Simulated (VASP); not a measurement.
# Li3GeN in VASP: notebook, part 2 of 2

VASP 6.6.1.

### 3 Relaxation of cell and atoms, PBE

This run uses another cell than the first one, of 11.55 Å³/atom.

The input, INCAR:

```
ALGO = Normal
EDIFF = 1E-7
EDIFFG = -0.08
ENCUT = 750
GGA = PE
GGA_COMPAT = F
IBRION = 2
ISIF = 3
ISMEAR = 0
LASPH = T
LCHARG = F
LREAL = F
LWAVE = F
NELM = 120
NELMIN = 4
NSW = 36
PREC = Accurate
SIGMA = 0.2
```

The input, KPOINTS:

```
k-points
0
Gamma
  4 4 4
```

The input, POSCAR:

```
Li3GeN
1.0
    3.8656067800      0.0000000000      0.0000000000
    0.0000000000      3.8656067800      0.0000000000
    0.0000000000      0.0000000000      3.8656067800
Li Ge N
3 1 1
Direct
    0.0000000000      0.5000000000      0.5000000000
    0.5000000000      0.0000000000      0.5000000000
    0.5000000000      0.5000000000      0.0000000000
    0.5000000000      0.5000000000      0.5000000000
    0.0000000000      0.0000000000      0.0000000000
```

Potentials or basis: VASP PAW PBE potentials, release 64 (Li_sv, Ge_d, N).

Command:

```console
$ cat potpaw_PBE.64/Li_sv/POTCAR potpaw_PBE.64/Ge_d/POTCAR potpaw_PBE.64/N/POTCAR > POTCAR
$ mpirun -np 1 vasp_std > vasp.out
```

OUTCAR:

```text
EDIFF = 1E-7
   EDIFFG = -0.08
   ENCUT = 750
   GGA = PE
   IBRION = 2
   ISIF = 3
   ISMEAR = 0
   LASPH = T
   LREAL = F
   NELM = 120
   NELMIN = 4
   NSW = 36
   PREC = Accurate

 ion  position               nearest neighbor table
   1  0.000  0.500  0.500-   4 1.93   4 1.93
   2  0.500  0.000  0.500-   4 1.93   4 1.93
   3  0.500  0.500  0.000-   4 1.93   4 1.93
   4  0.500  0.500  0.500-   1 1.93   2 1.93   3 1.93   3 1.93   2 1.93   1 1.93
   5  0.000  0.000  0.000-

  LATTYP: Found a simple cubic cell.
 ALAT       =     3.8656067800

  Lattice vectors:

 A1 = (   3.8656067800,   0.0000000000,   0.0000000000)
 A2 = (   0.0000000000,   3.8656067800,   0.0000000000)
 A3 = (   0.0000000000,   0.0000000000,   3.8656067800)

Analysis of symmetry for initial positions (statically):
=====================================================================
 Subroutine PRICEL returns:
 Original cell was already a primitive cell.

 Routine SETGRP: Setting up the symmetry group for a
 simple cubic supercell.

 Subroutine GETGRP returns: Found 48 space group operations
 (whereof 48 operations were pure point group operations)
 out of a pool of 48 trial point group operations.

The static configuration has the point symmetry O_h .

Analysis of symmetry for dynamics (positions and initial velocities):
=====================================================================
 Subroutine PRICEL returns:
 Original cell was already a primitive cell.

 Routine SETGRP: Setting up the symmetry group for a
 simple cubic supercell.

 Subroutine GETGRP returns: Found 48 space group operations
 (whereof 48 operations were pure point group operations)
 out of a pool of 48 trial point group operations.

The dynamic configuration has the point symmetry O_h .

 Subroutine INISYM returns: Found 48 space group operations
 (whereof 48 operations are pure point group operations),
 and found     1 'primitive' translations

----------------------------------------------------------------------------------------

                                     Primitive cell

  volume of cell :      57.7634

  direct lattice vectors                    reciprocal lattice vectors
     3.865606780  0.000000000  0.000000000     0.258691599  0.000000000  0.000000000
     0.000000000  3.865606780  0.000000000     0.000000000  0.258691599  0.000000000
     0.000000000  0.000000000  3.865606780     0.000000000  0.000000000  0.258691599

  length of vectors
     3.865606780  3.865606780  3.865606780     0.258691599  0.258691599  0.258691599

  position of ions in fractional coordinates (direct lattice)
     0.000000000  0.500000000  0.500000000
     0.500000000  0.000000000  0.500000000
     0.500000000  0.500000000  0.000000000
     0.500000000  0.500000000  0.500000000
     0.000000000  0.000000000  0.000000000

  ion indices of the primitive-cell ions
   primitive index   ion index
                 1           1
                 2           2
                 3           3
                 4           4
                 5           5

----------------------------------------------------------------------------------------

 KPOINTS: k-points

Automatic generation of k-mesh.
 Grid dimensions read from file:
 generate k-points for:    4    4    4

 Generating k-lattice:

  Cartesian coordinates                     Fractional coordinates (reciprocal lattice)
     0.064672900  0.000000000  0.000000000     0.250000000  0.000000000  0.000000000
     0.000000000  0.064672900  0.000000000     0.000000000  0.250000000  0.000000000
     0.000000000  0.000000000  0.064672900     0.000000000  0.000000000  0.250000000

  Length of vectors
     0.064672900  0.064672900  0.064672900

  Shift w.r.t. Gamma in fractional coordinates (k-lattice)
     0.000000000  0.000000000  0.000000000

 Subroutine IBZKPT returns following result:
 ===========================================

 Found     10 irreducible k-points:

 Following reciprocal coordinates:
            Coordinates               Weight
  0.000000  0.000000  0.000000      1.000000
  0.250000  0.000000  0.000000      6.000000
  0.500000  0.000000  0.000000      3.000000
  0.250000  0.250000  0.000000     12.000000
  0.500000  0.250000  0.000000     12.000000
  0.500000  0.500000  0.000000      3.000000
  0.250000  0.250000  0.250000      8.000000
  0.500000  0.250000  0.250000     12.000000
  0.500000  0.500000  0.250000      6.000000
  0.500000  0.500000  0.500000      1.000000
   k-points           NKPTS =     10   k-points in BZ     NKDIM =     10   number of bands    NBANDS=     18
   number of dos      NEDOS =    301   number of ions     NIONS =      5
   total plane-waves  NPLWV =  46656
   dimension x,y,z NGX =    36 NGY =   36 NGZ =   36
   dimension x,y,z NGXF=    72 NGYF=   72 NGZF=   72
   ions per type =               3   1   1
   NGX,Y,Z   is equivalent  to a cutoff of  15.48, 15.48, 15.48 a.u.
   NGXF,Y,Z  is equivalent  to a cutoff of  30.96, 30.96, 30.96 a.u.
 SYSTEM =  unknown system
   PREC   = accura    normal or accurate (medium, high low for compatibility)
   ISTART =      0    job   : 0-new  1-cont  2-samecut
   ICHARG =      2    charge: 1-file 2-atom 10-const
   ISPIN  =      1    spin polarized calculation?
   LNONCOLLINEAR =      F non collinear calculations
   LSORBIT =      F    spin-orbit coupling
   LASPH  =      T    aspherical Exc in radial PAW
   ENCUT  =  750.0 eV  55.12 Ry    7.42 a.u.   8.63  8.63  8.63*2*pi/ulx,y,z
   NELM   =    120;   NELMIN=  4; NELMDL= -5     # of ELM steps
   EDIFF  = 0.1E-06   stopping-criterion for ELM
   LREAL  =      F    real-space projection
   EDIFFG = -.8E-01   stopping-criterion for IOM
   NSW    =     36    number of steps for IOM
   IBRION =      2    ionic relax: 0-MD 1-quasi-New 2-CG
   NFREE  =      1    steps in history (QN), initial steepest desc. (CG)
   ISIF   =      3    stress and relaxation
   ISYM   =      2    0-nonsym 1-usesym 2-fastsym
   POTIM  = 0.5000    time-step for ionic-motion
   TEBEG  =    0.0;   TEEND  =   0.0 temperature during run
   PSTRESS=    0.0 pullay stress
   NELECT =      28.0000    total number of electrons
   NUPDOWN=      -1.0000    fix difference up-down
   EMIN   =  10.00;   EMAX   =-10.00  energy-range for DOS
   EFERMI =   0.00;   METHOD = LEGACY
   ISMEAR =     0;   SIGMA  =   0.20  broadening in eV -4-tet -1-fermi 0-gaus
   EFERMI_NEDOS =   21; number of points for ismear=-14 and -15
   IALGO  =     38    algorithm
   IMIX   =      4    mixing-type and parameters
     AMIX     =   0.40;   BMIX     =  1.00
     AMIX_MAG =   1.60;   BMIX_MAG =  1.00
  volume/ion in A,a.u.               =      11.55        77.96
  Fermi-wavevector in a.u.,A,eV,Ry     =   1.286007  2.430200 22.501488  1.653813
  Thomas-Fermi vector in A             =   2.418107
   LORBIT       =      0    0 simple, 1 ext, 2 COOP (PROOUT), +10 PAW based schemes
   GGA     = PE    functional components
   LHFCALC =     F    Hartree Fock is set to
   AEXX    =    0.0000 exact exchange contribution
   IVDW    =     0    specifies the selected vdW correction
   LEPSILON=     F    determine dielectric tensor
   LRPA    =     F    only Hartree local field effects (RPA)
 conjugate gradient relaxation of ions
 non-spin polarized calculation
 Gauss-broadening in eV      SIGMA  =   0.20
  energy-cutoff  :      750.00
  volume of cell :       57.76
 maximum number of plane-waves:      2730
 NGX is ok and might be reduce to    36

--------------------------------------- Ionic step        1  -------------------------------------------

 number of electron      28.0000016 magnetization

 Free energy of the ion-electron system (eV)
  ---------------------------------------------------
  ext. energy  EPLUGINS =         0.00000000
  ---------------------------------------------------
  free energy    TOTEN  =       -10.01590197 eV

  energy without entropy =       -9.96891138  energy(sigma->0) =       -9.99240667

 E-fermi :   3.3896     XC(G=0):  -9.8411

 val. band max:        3.3797228346   @ k =   0.5000   0.5000   0.5000
 cond. band min:       3.4417328350   @ k =   0.2500   0.2500   0.0000
 fundamental gap:      0.0620100004
 Fermi energy:         3.3896218984

 k-point     1 :       0.0000    0.0000    0.0000
  band No.  band energies     occupation
      1     -42.4164      2.00000
      2     -42.3360      2.00000
      3     -42.3360      2.00000
      4     -21.0492      2.00000
      5     -21.0492      2.00000
      6     -21.0102      2.00000
[... 569 lines left out ...]
  energy  without entropy=      -12.5805235297  energy(sigma->0) =      -12.64003163

--------------------------------------- Ionic step        5  -------------------------------------------

 number of electron      28.0000000 magnetization

 Free energy of the ion-electron system (eV)
  ---------------------------------------------------
  ext. energy  EPLUGINS =         0.00000000
  ---------------------------------------------------
  free energy    TOTEN  =       -12.88069226 eV

  energy without entropy =      -12.79712109  energy(sigma->0) =      -12.83890668

 E-fermi :  -0.0499     XC(G=0):  -7.6226

 val. band max:       -0.0882580937   @ k =   0.5000   0.5000   0.0000
 cond. band min:       0.0646490243   @ k =   0.2500   0.2500   0.0000
 fundamental gap:      0.1529071180
 Fermi energy:        -0.0499062116

 k-point     1 :       0.0000    0.0000    0.0000
  band No.  band energies     occupation
      1     -45.7073      2.00000
      2     -45.6993      2.00000
      3     -45.6993      2.00000
      4     -23.6830      2.00000
      5     -23.6830      2.00000
      6     -23.6547      2.00000
[... 231 lines left out ...]
  FREE ENERGIE OF THE ION-ELECTRON SYSTEM (eV)
  ---------------------------------------------------
  free  energy   TOTEN  =       -12.8806922645 eV

  energy  without entropy=      -12.7971210906  energy(sigma->0) =      -12.83890668

 reached required accuracy - stopping structural energy minimisation
```

Run time: 1.8 min. Hardware: 1 thread of Intel Xeon 8481C, shared host; peak memory 0.22 GiB.

What came out:

```yaml
Free_energy: -12.8807 eV
Relaxed_volume: 20.62 Å³/atom
Relaxed_cell: a = 4.689 Å, b = 4.689 Å, c = 4.689 Å, α = 90.00°, β = 90.00°, γ = 90.00°
Space_group_after_relaxing_to_0.1_Å: Pm-3m (No. 221)
Energy_gained_by_relaxing: 573.0 meV/atom
Ionic_steps: 5
Pressure_after_relaxing: -0.2 GPa
Band_gap_on_the_k_mesh: zero (bands 14 and 15 overlap by 0.71 eV)
```

Step by step:
```tsv
step	energy change (eV)	largest force (eV/Å)	pressure (GPa)	volume (Å³)
1	0.0000	0.0000	32.72	57.76
2	-2.4187	0.0000	7.71	79.81
3	-2.7939	0.0000	2.49	92.23
4	-2.6836	0.0000	-2.83	120.79
5	-2.8648	0.0000	-0.21	103.09
```

Final structure:
```
Li Ge N
1.0
     4.68891    0.00000    0.00000
     0.00000    4.68891    0.00000
     0.00000    0.00000    4.68891
Li Ge N
3 1 1
Direct
  0.00000 0.50000 0.50000
  0.50000 0.00000 0.50000
  0.50000 0.50000 0.00000
  0.50000 0.50000 0.50000
  0.00000 0.00000 0.00000
```

Levels at points of the mesh, in eV from the Fermi level:
```
           k point  band 10  band 11  band 12  band 13  band 14  band 15  band 16  band 17  band 18
(0.00, 0.00, 0.00)    -7.50    -1.13    -1.13    -1.13     0.39     0.39     0.39     3.50     5.59
(0.50, 0.00, 0.00)    -7.59    -1.08    -0.63    -0.33    -0.33    -0.32    -0.32     5.55     5.93
(0.50, 0.50, 0.00)    -7.59    -1.66    -1.66    -0.22    -0.04     0.74     0.74     2.77     5.70
(0.50, 0.50, 0.50)    -7.62    -0.88    -0.88    -0.88    -0.24    -0.24    -0.24     4.17     4.17
```

Caveat: the k points lie up to 0.34 Å⁻¹ apart in the final cell, too coarse for converged energies and pressures of a metal; the volume moved by over 15 % at a fixed basis, so the end points are rough.

The gap in the log of VASP goes by the Fermi energy; the results here count the filled bands.